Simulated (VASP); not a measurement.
Input of a VASP 6.6.1 run:

File INCAR:

```
PREC = Accurate ; ENCUT = 520
EDIFF = 1E-6 ; ISMEAR = 0
SIGMA = 0.04 ; LREAL = F
LASPH = T ; NELM = 120
ALGO = Normal ; ISIF = 2
LWAVE = F ; LCHARG = F
LDIPOL = T ; IDIPOL = 3
DIPOL = 0.5 0.5 0.642 ; GGA = PS
IVDW = 13 ; NBANDS = 16
GGA_COMPAT = F ; NELMDL = -8
```

Contents of KPOINTS:

```
Automatic mesh
0
Gamma
  12 12 1
```

The input POSCAR:

```
GaN
1.0
    3.1541832381      0.0000000000      0.0000000000
   -1.5770916191      2.7316028124      0.0000000000
    0.0000000000      0.0000000000     21.3400000000
Ga N
1 1
Direct
    0.3333333333      0.6666666667      0.6413124317
    0.0000000000      0.0000000000      0.6425948492
```

Potentials or basis: VASP PAW PBE potentials, release 64 (Ga_d, N).

Run with:

```console
$ cat potpaw_PBE.64/Ga_d/POTCAR potpaw_PBE.64/N/POTCAR > POTCAR
$ mpirun -np 1 vasp_std > vasp.out
```

(1) What does it give for the band gap on the k mesh?

(2) Predict the largest force.

Results:

(1) 2.49 eV (least direct gap 2.67 eV).

(2) 0.101 eV/Å.

Caveat: the PAW data sets were made with another functional, which shifts forces and pressure a little.

The PBEsol+D4 single point behind this (2 atoms in its input) took 86 s on one MPI rank of Intel Xeon Platinum 8259CL (Skylake/Cascade Lake). The host was shared with other jobs.
